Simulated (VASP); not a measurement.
**Sm: single point with PBE**

Sm:

```
Sm
1.0
     0.00000    2.68522    2.68522
     2.68522    0.00000    2.68522
     2.68522    2.68522    0.00000
Sm
1
Direct
  0.00000 0.00000 0.00000
```

This isn't the form of Sm at room conditions, which is rhombohedral.

| Property | Result |
| --- | --- |
| Program | VASP 6.6.1 |
| Task | single point |
| Functional | PBE |
| Potentials or basis | VASP PAW PBE potentials, release 64 (Sm) |
| Cutoff | 520 eV |
| k mesh | 14 × 14 × 14 |
| Occupations | gaussian, width 0.05 eV |
| Spin | collinear spin, ferromagnetic start |
| Starting moments | [6.79] μB |
| Dipole correction | no |
| k mesh for the DOS | 21 × 21 × 21 |
| Occupations for the DOS | tetrahedron |
| Further INCAR settings | ALGO = Normal; EDIFF = 1e-06 |

```
Net moment                                            : 6.59 μB per cell
Site moments                                          : Sm +5.72 μB
Valence electrons inside the program's atomic spheres : Sm 13.64
```

Levels at points of the mesh, in eV from the Fermi level:
Spin up:
```
           k point  band 9  band 10  band 11  band 12  band 13  band 14  band 15
(0.00, 0.00, 0.00)   -0.20    -0.16    -0.16    -0.16     1.78     1.78     1.78
```
Spin down:
| k point | band 1 | band 2 | band 3 | band 4 | band 5 | band 6 | band 7 | band 8 | band 9 | band 10 |
| --- | --- | --- | --- | --- | --- | --- | --- | --- | --- | --- |
| (0.00, 0.00, 0.00) | -37.34 | -17.26 | -17.26 | -17.26 | -3.18 | 2.99 | 2.99 | 2.99 | 3.05 | 3.63 |

Run time: 5.6 min on 1 thread of Intel(R) Xeon(R) Platinum 8488C (Sapphire Rapids), on a shared host, peak memory 0.41 GiB.

Caveat: the magnetic or orbital state may not be the lowest; spin-orbit coupling is left out, which moves the levels of the heavy elements; semilocal functionals describe open f shells poorly, which spoils levels, moments and volumes. The state reached can hang on the start; a lower one may exist.
